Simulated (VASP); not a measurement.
# Si2Ge3 (I4/mmm) in VASP: single point with PBE

Aim: the single point of Si2Ge3 with PBE.

All numbers are computed with VASP 6.6.1; they aren't measurements. Logs are shortened: lines on timing, memory, paths and dates and some standing lists are left out, and cuts for length are marked.

## (1) The cell of the first run

Symmetry: I4/mmm, No. 139, tetragonal system. The conventional cell has a = 4.924 Å, b = 4.924 Å, c = 8.157 Å, α = 90.00°, β = 90.00°, γ = 90.00°. Si (site symmetry mmm) has 6 Ge at 2.46 to 2.79 Å within 3.3 Å. Ge (site symmetry 4mm) has 2 Ge at 2.62 to 2.77 Å and 4 Si at 2.79 Å within 3.5 Å. Ge (site symmetry 4/mmm) has 4 Si at 2.46 Å and 2 Ge at 2.77 Å within 3.3 Å.

The cell was generated, and may not be a known phase.

## (2) Single point, PBE

Input file INCAR:

```
SYSTEM = Si2Ge3
PREC = Accurate ; ENCUT = 500
EDIFF = 1E-6 ; ISMEAR = 0
SIGMA = 0.2 ; LREAL = .FALSE.
LASPH = .TRUE. ; NELM = 120
ALGO = Normal ; ISIF = 2
LWAVE = .FALSE. ; LCHARG = .FALSE.
GGA = PE ; NBANDS = 33
GGA_COMPAT = .FALSE.
```

Input file KPOINTS:

```
regular mesh
0
G
  4 4 4
  0 0 0
```

Input file POSCAR:

```
Si2Ge3
1.0
   -2.4618179884      2.4618179884      4.0787255839
    2.4618179884     -2.4618179884      4.0787255839
    2.4618179884      2.4618179884     -4.0787255839
Si Ge
2 3
Direct
    0.5000000000      0.0000000000      0.5000000000
    0.0000000000      0.5000000000      0.5000000000
    0.6605826842      0.6605826842      0.0000000000
    0.3394173158      0.3394173158      0.0000000000
    0.0000000000      0.0000000000      0.0000000000
```

Potentials or basis: VASP PAW PBE potentials, release 64 (Si, Ge_d).

On the command line:

```bash
$ cat potpaw_PBE.64/Si/POTCAR potpaw_PBE.64/Ge_d/POTCAR > POTCAR
$ mpirun -np 1 vasp_std > vasp.out
```

OUTCAR:

```text
SYSTEM = Si2Ge3
   PREC = Accurate
   ENCUT = 500
   EDIFF = 1E-6
   ISMEAR = 0
   LREAL = .FALSE.
   LASPH = .TRUE.
   NELM = 120
   ISIF = 2
   GGA = PE

 ion  position               nearest neighbor table
   1  0.500  0.000  0.500-   5 2.46   5 2.46   3 2.79   3 2.79   4 2.79   4 2.79
   2  0.000  0.500  0.500-   5 2.46   5 2.46   3 2.79   3 2.79   4 2.79   4 2.79
   3  0.661  0.661  0.000-   4 2.62   5 2.77   1 2.79   2 2.79   1 2.79   2 2.79
   4  0.339  0.339  0.000-   3 2.62   5 2.77   2 2.79   1 2.79   1 2.79   2 2.79
   5  0.000  0.000  0.000-   1 2.46   2 2.46   2 2.46   1 2.46   3 2.77   4 2.77

  LATTYP: Found a body centered tetragonal cell.
 ALAT       =     4.9236359768
 C/A-ratio  =     1.6567941266

  Lattice vectors:

 A1 = (  -2.4618179884,   2.4618179884,   4.0787255839)
 A2 = (   2.4618179884,  -2.4618179884,   4.0787255839)
 A3 = (   2.4618179884,   2.4618179884,  -4.0787255839)

Analysis of symmetry for initial positions (statically):
=====================================================================
 Subroutine PRICEL returns:
 Original cell was already a primitive cell.

 Routine SETGRP: Setting up the symmetry group for a
 body centered tetragonal supercell.

 Subroutine GETGRP returns: Found 16 space group operations
 (whereof 16 operations were pure point group operations)
 out of a pool of 16 trial point group operations.

The static configuration has the point symmetry D_4h.

Analysis of symmetry for dynamics (positions and initial velocities):
=====================================================================
 Subroutine PRICEL returns:
 Original cell was already a primitive cell.

 Routine SETGRP: Setting up the symmetry group for a
 body centered tetragonal supercell.

 Subroutine GETGRP returns: Found 16 space group operations
 (whereof 16 operations were pure point group operations)
 out of a pool of 16 trial point group operations.

The dynamic configuration has the point symmetry D_4h.

 Subroutine INISYM returns: Found 16 space group operations
 (whereof 16 operations are pure point group operations),
 and found     1 'primitive' translations

----------------------------------------------------------------------------------------

                                     Primitive cell

  volume of cell :      98.8772

  direct lattice vectors                    reciprocal lattice vectors
    -2.461817988  2.461817988  4.078725584     0.000000000  0.203101936  0.122587311
     2.461817988 -2.461817988  4.078725584     0.203101936  0.000000000  0.122587311
     2.461817988  2.461817988 -4.078725584     0.203101936  0.203101936  0.000000000

  length of vectors
     5.362564499  5.362564499  5.362564499     0.237229942  0.237229942  0.287229513

  position of ions in fractional coordinates (direct lattice)
     0.500000000  0.000000000  0.500000000
     0.000000000  0.500000000  0.500000000
     0.660582684  0.660582684  0.000000000
     0.339417316  0.339417316  0.000000000
     0.000000000  0.000000000  0.000000000

  ion indices of the primitive-cell ions
   primitive index   ion index
                 1           1
                 2           2
                 3           3
                 4           4
                 5           5

----------------------------------------------------------------------------------------

 KPOINTS: regular mesh

Automatic generation of k-mesh.
 Grid dimensions read from file:
 generate k-points for:    4    4    4

 Generating k-lattice:

  Cartesian coordinates                     Fractional coordinates (reciprocal lattice)
     0.000000000  0.050775484  0.030646828     0.250000000 -0.000000000  0.000000000
     0.050775484  0.000000000  0.030646828    -0.000000000  0.250000000  0.000000000
     0.050775484  0.050775484  0.000000000     0.000000000  0.000000000  0.250000000

  Length of vectors
     0.059307485  0.059307485  0.071807378

  Shift w.r.t. Gamma in fractional coordinates (k-lattice)
     0.000000000  0.000000000  0.000000000

 Subroutine IBZKPT returns following result:
 ===========================================

 Found     13 irreducible k-points:

 Following reciprocal coordinates:
            Coordinates               Weight
  0.000000  0.000000  0.000000      1.000000
  0.250000 -0.000000  0.000000      8.000000
  0.500000 -0.000000  0.000000      4.000000
  0.250000  0.250000  0.000000      8.000000
  0.500000  0.250000  0.000000     16.000000
 -0.250000  0.250000  0.000000      4.000000
  0.500000  0.500000  0.000000      2.000000
  0.250000  0.250000  0.250000      2.000000
 -0.250000  0.250000  0.250000      4.000000
  0.500000  0.500000  0.250000      4.000000
 -0.250000  0.500000  0.250000      8.000000
 -0.250000 -0.250000  0.250000      2.000000
  0.500000  0.500000  0.500000      1.000000
   k-points           NKPTS =     13   k-points in BZ     NKDIM =     13   number of bands    NBANDS=     33
   number of dos      NEDOS =    301   number of ions     NIONS =      5
   total plane-waves  NPLWV =  64000
   dimension x,y,z NGX =    40 NGY =   40 NGZ =   40
   dimension x,y,z NGXF=    80 NGYF=   80 NGZF=   80
   ions per type =               2   3
   NGX,Y,Z   is equivalent  to a cutoff of  12.40, 12.40, 12.40 a.u.
   NGXF,Y,Z  is equivalent  to a cutoff of  24.80, 24.80, 24.80 a.u.
 SYSTEM =  Si2Ge3
   PREC   = accura    normal or accurate (medium, high low for compatibility)
   ISTART =      0    job   : 0-new  1-cont  2-samecut
   ICHARG =      2    charge: 1-file 2-atom 10-const
   ISPIN  =      1    spin polarized calculation?
   LNONCOLLINEAR =      F non collinear calculations
   LSORBIT =      F    spin-orbit coupling
   LASPH  =      T    aspherical Exc in radial PAW
   ENCUT  =  500.0 eV  36.75 Ry    6.06 a.u.   9.78  9.78  9.78*2*pi/ulx,y,z
   NELM   =    120;   NELMIN=  2; NELMDL= -5     # of ELM steps
   EDIFF  = 0.1E-05   stopping-criterion for ELM
   LREAL  =      F    real-space projection
   EDIFFG = 0.1E-04   stopping-criterion for IOM
   NSW    =      0    number of steps for IOM
   IBRION =     -1    ionic relax: 0-MD 1-quasi-New 2-CG
   NFREE  =      0    steps in history (QN), initial steepest desc. (CG)
   ISIF   =      2    stress and relaxation
   ISYM   =      2    0-nonsym 1-usesym 2-fastsym
   POTIM  = 0.5000    time-step for ionic-motion
   TEBEG  =    0.0;   TEEND  =   0.0 temperature during run
   PSTRESS=    0.0 pullay stress
   NELECT =      50.0000    total number of electrons
   NUPDOWN=      -1.0000    fix difference up-down
   EMIN   =  10.00;   EMAX   =-10.00  energy-range for DOS
   EFERMI =   0.00;   METHOD = LEGACY
   ISMEAR =     0;   SIGMA  =   0.20  broadening in eV -4-tet -1-fermi 0-gaus
   EFERMI_NEDOS =   21; number of points for ismear=-14 and -15
   IALGO  =     38    algorithm
   IMIX   =      4    mixing-type and parameters
     AMIX     =   0.40;   BMIX     =  1.00
     AMIX_MAG =   1.60;   BMIX_MAG =  1.00
  volume/ion in A,a.u.               =      19.78       133.45
  Fermi-wavevector in a.u.,A,eV,Ry     =   1.304266  2.464705 23.144990  1.701109
  Thomas-Fermi vector in A             =   2.435213
   LORBIT       =      0    0 simple, 1 ext, 2 COOP (PROOUT), +10 PAW based schemes
   GGA     = PE    functional components
   LHFCALC =     F    Hartree Fock is set to
   AEXX    =    0.0000 exact exchange contribution
   IVDW    =     0    specifies the selected vdW correction
   LEPSILON=     F    determine dielectric tensor
   LRPA    =     F    only Hartree local field effects (RPA)
 non-spin polarized calculation
 Gauss-broadening in eV      SIGMA  =   0.20
  energy-cutoff  :      500.00
  volume of cell :       98.88
 maximum number of plane-waves:      2544
   NGX = 19   NGY = 19   NGZ = 19

 number of electron      49.9999975 magnetization

 Free energy of the ion-electron system (eV)
  ---------------------------------------------------
  ext. energy  EPLUGINS =         0.00000000
  ---------------------------------------------------
  free energy    TOTEN  =       -21.88555735 eV

  energy without entropy =      -21.81300120  energy(sigma->0) =      -21.84927927

 E-fermi :   5.9073     XC(G=0): -10.4523

 val. band max:        5.8927789537   @ k =   0.2500   0.2500   0.0000
 cond. band min:       5.9223528136   @ k =   0.5000   0.5000   0.2500
 fundamental gap:      0.0295738599
 Fermi energy:         5.9073402526

 k-point     1 :       0.0000    0.0000    0.0000
  band No.  band energies     occupation
      1     -18.5919      2.00000
      2     -18.4986      2.00000
      3     -18.4986      2.00000
      4     -18.4823      2.00000
      5     -18.4822      2.00000
      6     -18.4778      2.00000
[... 25 lines left out ...]
     32      13.6000      0.00000
     33      13.6000      0.00000

 k-point     2 :       0.2500   -0.0000    0.0000
  band No.  band energies     occupation
      1     -18.5790      2.00000
      2     -18.5050      2.00000
      3     -18.5046      2.00000
      4     -18.4918      2.00000
      5     -18.4830      2.00000
      6     -18.4796      2.00000
[... 25 lines left out ...]
     32      11.4678      0.00000
     33      11.8389      0.00000

 k-point     3 :       0.5000   -0.0000    0.0000
  band No.  band energies     occupation
      1     -18.5523      2.00000
      2     -18.5308      2.00000
      3     -18.5091      2.00000
      4     -18.5085      2.00000
      5     -18.4832      2.00000
      6     -18.4762      2.00000
[... 25 lines left out ...]
     32      11.9235      0.00000
     33      12.3288      0.00000

 k-point     4 :       0.2500    0.2500    0.0000
  band No.  band energies     occupation
      1     -18.5523      2.00000
      2     -18.5306      2.00000
      3     -18.5087      2.00000
      4     -18.5083      2.00000
      5     -18.4839      2.00000
      6     -18.4771      2.00000
[... 25 lines left out ...]
     32      10.8655      0.00000
     33      12.3263      0.00000

 k-point     5 :       0.5000    0.2500    0.0000
  band No.  band energies     occupation
      1     -18.5788      2.00000
      2     -18.5056      2.00000
      3     -18.5050      2.00000
      4     -18.4918      2.00000
      5     -18.4829      2.00000
      6     -18.4759      2.00000
[... 25 lines left out ...]
     32      11.3811      0.00000
     33      11.8910      0.00000

 k-point     6 :      -0.2500    0.2500    0.0000
  band No.  band energies     occupation
      1     -18.5917      2.00000
      2     -18.5003      2.00000
      3     -18.4990      2.00000
      4     -18.4820      2.00000
      5     -18.4788      2.00000
      6     -18.4766      2.00000
[... 25 lines left out ...]
     32      11.0706      0.00000
     33      13.2275      0.00000

 k-point     7 :       0.5000    0.5000    0.0000
  band No.  band energies     occupation
      1     -18.5916      2.00000
      2     -18.5002      2.00000
      3     -18.4992      2.00000
      4     -18.4827      2.00000
      5     -18.4767      2.00000
      6     -18.4747      2.00000
[... 25 lines left out ...]
     32      10.8231      0.00000
     33      11.0155      0.00000

 k-point     8 :       0.2500    0.2500    0.2500
  band No.  band energies     occupation
      1     -18.5522      2.00000
      2     -18.5301      2.00000
      3     -18.5084      2.00000
      4     -18.5084      2.00000
      5     -18.4825      2.00000
      6     -18.4758      2.00000
[... 25 lines left out ...]
     32      10.4963      0.00000
     33      11.2561      0.00000

 k-point     9 :      -0.2500    0.2500    0.2500
  band No.  band energies     occupation
      1     -18.5917      2.00000
      2     -18.5008      2.00000
      3     -18.5002      2.00000
      4     -18.4834      2.00000
      5     -18.4771      2.00000
      6     -18.4759      2.00000
[... 25 lines left out ...]
     32      11.8755      0.00000
     33      11.8763      0.00000

 k-point    10 :       0.5000    0.5000    0.2500
  band No.  band energies     occupation
      1     -18.5918      2.00000
      2     -18.5004      2.00000
      3     -18.5001      2.00000
      4     -18.4855      2.00000
      5     -18.4762      2.00000
      6     -18.4747      2.00000
[... 25 lines left out ...]
     32      12.1740      0.00000
     33      12.6254      0.00000

 k-point    11 :      -0.2500    0.5000    0.2500
  band No.  band energies     occupation
      1     -18.5790      2.00000
      2     -18.5055      2.00000
      3     -18.5051      2.00000
      4     -18.4921      2.00000
      5     -18.4864      2.00000
      6     -18.4762      2.00000
[... 25 lines left out ...]
     32      10.9912      0.00000
     33      11.8210      0.00000

 k-point    12 :      -0.2500   -0.2500    0.2500
  band No.  band energies     occupation
      1     -18.5524      2.00000
      2     -18.5308      2.00000
      3     -18.5080      2.00000
      4     -18.5080      2.00000
      5     -18.4863      2.00000
      6     -18.4794      2.00000
[... 25 lines left out ...]
     32      11.5807      0.00000
     33      11.6209      0.00000

 k-point    13 :       0.5000    0.5000    0.5000
  band No.  band energies     occupation
      1     -18.5921      2.00000
      2     -18.4998      2.00000
      3     -18.4998      2.00000
      4     -18.4891      2.00000
      5     -18.4735      2.00000
      6     -18.4733      2.00000
[... 25 lines left out ...]
     32      10.8882      0.00000
     33      10.8882      0.00000

------------------------ aborting loop because EDIFF is reached ----------------------------------------

  FORCE on cell =-STRESS in cart. coord.  units (eV):
  Direction    XX          YY          ZZ          XY          YZ          ZX
  --------------------------------------------------------------------------------------
  -------------------------------------------------------------------------------------
  Total       -0.1057813     -0.1057813      0.4534433      0.0000000      0.0000000     -0.0000000
  in kB       -1.7140490     -1.7140490      7.3474596      0.0000000      0.0000000     -0.0000000
  external PRESSURE =       1.3064539 kB  Pullay stress =       0.0000000 kB

 VOLUME and BASIS-vectors are now :
 -----------------------------------------------------------------------------
  energy-cutoff  :      500.00
  volume of cell :       98.88
      direct lattice vectors                 reciprocal lattice vectors
    -2.461817988  2.461817988  4.078725584     0.000000000  0.203101936  0.122587311
     2.461817988 -2.461817988  4.078725584     0.203101936  0.000000000  0.122587311
     2.461817988  2.461817988 -4.078725584     0.203101936  0.203101936  0.000000000

 POSITION                                       TOTAL-FORCE (eV/Angst)
 -----------------------------------------------------------------------------------
      0.00000      2.46182      0.00000        -0.000000     -0.000000      0.000000
      2.46182      0.00000      0.00000        -0.000000     -0.000000      0.000000
      0.00000      0.00000      5.38867         0.000000      0.000000      0.037229
      0.00000      0.00000      2.76878        -0.000000     -0.000000     -0.037229
      0.00000      0.00000      0.00000        -0.000000     -0.000000      0.000000
 -----------------------------------------------------------------------------------
    total drift:                                0.000000      0.000000     -0.000000

  FREE ENERGIE OF THE ION-ELECTRON SYSTEM (eV)
  ---------------------------------------------------
  free  energy   TOTEN  =       -21.8855573507 eV

  energy  without entropy=      -21.8130011980  energy(sigma->0) =      -21.84927927
```

It took 39 s on 1 thread of Intel Xeon (Emerald Rapids), shared host; peak memory 0.24 GiB.

Results:

```yaml
Free_energy: -21.8856 eV
Pressure: 0.1 GPa
Largest_force: 0.037 eV/Å
Band_gap_on_the_k_mesh: zero (bands 25 and 26 overlap by 2.32 eV)
```

Forces in eV/Å, atoms in the order of the input:
```
Si   0.000  0.000  0.000
Si   0.000  0.000  0.000
Ge   0.000  0.000  0.037
Ge   0.000  0.000 -0.037
Ge   0.000  0.000  0.000
```

Levels at points of the mesh, in eV from the Fermi level:
```tsv
k point	band 22	band 23	band 24	band 25	band 26	band 27	band 28	band 29
(0.00, 0.00, 0.00)	-3.12	-2.65	-1.26	-1.26	-0.80	-0.80	-0.42	-0.18
(0.50, 0.00, 0.00)	-3.83	-3.36	-0.23	0.57	1.04	1.55	1.76	3.62
(0.50, 0.50, 0.00)	-1.06	-0.50	-0.06	1.19	1.23	2.11	2.56	3.49
(0.50, 0.50, 0.50)	-0.63	-0.63	-0.18	0.62	1.01	2.11	2.25	2.25
```

Caveat: the k points lie up to 0.37 Å⁻¹ apart, too coarse for converged energies and pressures of a metal.

The gap in the log of VASP goes by the Fermi energy; the results here count the filled bands.